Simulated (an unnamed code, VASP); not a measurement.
## One calculation of CaO, two programs

```
Ca O
1.0
     0.00000    2.39744    2.39744
     2.39744    0.00000    2.39744
     2.39744    2.39744    0.00000
Ca O
1 1
Direct
  0.00000 0.00000 0.00000
  0.50000 0.50000 0.50000
```

Alike in both runs: task single point; functional r2SCAN; k mesh 8 × 8 × 8; no spin polarisation.

```csv
,VASP,unnamed code
version,VASP 6.6.1,unnamed code
potentials or method,"VASP PAW PBE potentials, release 64 (Ca_sv, O_h)","PAW with the unnamed code's default frozen-core files, scalar-relativistic"
plane-wave cutoff (eV),1480,500
occupations,"gaussian, width 0.01 eV",fixed
valence electrons in the cell,16,16
```

VASP gave:

- gap on the k mesh at the Fermi level (eV): 4.19
- pressure (GPa): 1.0

Question: Estimate the unnamed code's values.

Answer: gap on the k mesh at the Fermi level (eV): 4.20; pressure (GPa): 0.0.

VASP's potentials were made for PBE, not for r2SCAN.

Run times:

|  | VASP | unnamed code |
| --- | --- | --- |
| wall time | not given | 36 s |
| run on | 1 core | 1 thread |
| processor | Intel Xeon Platinum 8259CL (Skylake/Cascade Lake) | Intel Xeon Platinum 8259CL (Skylake/Cascade Lake) |
| launch command | `mpirun -np 1 vasp_std > vasp.out` | `dft run input.yaml --threads 1 --pin off --max-ram 3072MiB --backend cpu --events-out ev --progress --plain --runs-dir out` |

Each time is that of a single run on a host shared with other jobs, which can slow it. A run may also have computed things that aren't shown. The unnamed code was a development build. These times show the scale of the cost.
